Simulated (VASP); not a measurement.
Runs of VASP 6.6.1 on Ge2Rh. The structure is that of space group P6/mmm (No. 191), or close to it. The cells are those of the table. 

| task | cell | k mesh | gap on the mesh (eV) | pressure (GPa) | relaxed volume (Å³/atom) |
| --- | --- | --- | --- | --- | --- |
| relaxation of cell and atoms | relaxed from a = 3.646, b = 3.646, c = 3.936 Å, angles 90.0, 90.0, 120.0°, 3 atoms | 6 × 6 × 4 | none | 0.1 | (b) |
| single point | a = 3.646, b = 3.646, c = 3.936 Å, angles 90.0, 90.0, 120.0°, 3 atoms | 6 × 6 × 4 | none | 37.9 | - |
| relaxation of cell and atoms | relaxed from a = 4.587, b = 4.587, c = 2.679 Å, angles 90.0, 90.0, 120.0°, 3 atoms | 6 × 6 × 6 | none | 0.0 | 16.45 |
| single point | a = 4.587, b = 4.587, c = 2.679 Å, angles 90.0, 90.0, 120.0°, 3 atoms | 6 × 6 × 4 | none | -0.2 | - |
| single point | a = 4.499, b = 4.499, c = 2.821 Å, angles 90.0, 90.0, 120.0°, 3 atoms | 6 × 6 × 6 | none | (a) | - |

Alike in all rows: level PBE; potentials or basis VASP PAW PBE potentials, release 64 (Ge_d, Rh_pv); no spin polarisation; cutoff (eV) 500; smearing gaussian 0.1 eV.

Question: Fill in the values left out.

Answer: (a) -0.1; (b) 16.19.

Caveats: all runs use coarse meshes; an odd number of electrons without spin polarisation forces a metal; a magnetic or distorted state may lie lower; a cell axis changed by over 15 % at a fixed basis, so the end point is rough (at least some runs).

A k mesh can miss the band edges, and the runs leave out spin-orbit coupling on Ge, Rh.

A gap of «none» marks levels without a gap at the run's occupations.

Wall time of the runs with 3 atoms in the input: PBE single point (3 runs), 25 to 34 s each; PBE cell relaxation (2 runs), 2.6 to 4.9 min each. They ran on one MPI rank of various AMD EPYC and Intel Xeon processors. Launch command: `mpirun -np 1 vasp_std > vasp.out`. Each time covers all that its run computed. The hosts were shared with other jobs.
